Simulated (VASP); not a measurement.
Input of a VASP 6.6.1 run:

The input INCAR:

```
PREC     = Accurate       # precision mode
ENCUT    = 600            # plane-wave cutoff, eV
EDIFF    = 1E-8           # SCF threshold, eV
ISMEAR   = -1             # smearing method
SIGMA    = 0.15           # smearing width, eV
LREAL    = F              # projectors in reciprocal space
LASPH    = T              # aspherical terms in the spheres
NELM     = 60             # most SCF steps
ALGO     = Normal         # electronic algorithm
ISIF     = 3              # what is computed and relaxed
LWAVE    = F              # write WAVECAR
LCHARG   = F              # write CHGCAR
GGA      = PE             # functional
IVDW     = 12             # dispersion correction
NBANDS   = 10             # bands
IBRION   = 6              # ionic algorithm
NFREE    = 2            
POTIM    = 0.015          # step
NSW      = 1              # ionic steps
```

The input KPOINTS:

```
Automatic mesh
0
Gamma
  18 18 10
```

POSCAR

```
Al
1.0
    2.6964185667      0.0000000000      0.0000000000
   -1.3482092833      2.3351669780      0.0000000000
    0.0000000000      0.0000000000      4.4197490468
Al
2
Direct
    0.6666666667      0.3333333333      0.7500000000
    0.3333333333      0.6666666667      0.2500000000
```

Potentials or basis: VASP PAW PBE potentials, release 64 (Al).

The run is started by

```sh
$ cat potpaw_PBE.64/Al/POTCAR > POTCAR
$ mpirun -np 1 vasp_std > vasp.out
```

(1) What does it give for the Voigt bulk modulus?

(2) What does it give for the highest phonon frequency at Γ?

(3) Estimate the dispersion energy per atom.

## Answers

(1) 143 GPa.

(2) 424 cm⁻¹.

(3) -0.402 eV.

On the elastic constants: the cell is under a pressure of 15.0 GPa, the mean of the first three numbers on the first "in kB" line of OUTCAR. With IBRION = 6, VASP's tables follow a convention in which the nine constants of the upper-left block (C11, C12, …, C33) lack the cell's pressure, while stability, moduli and sound speeds follow from the slopes of stress against strain, which include it. So 15.0 GPa was added to those nine, and the others, such as C44, are unchanged. That makes C11 219 GPa in place of 204, and the Voigt bulk modulus 143 GPa in place of 128.

Caveat: the cell is under stress, which shifts elastic constants.

The PBE+D3(BJ) elastic-constant run behind this (2 atoms in its input) took 21 min on one MPI rank of Intel Xeon 6975P-C (Granite Rapids). The host was shared with other jobs.
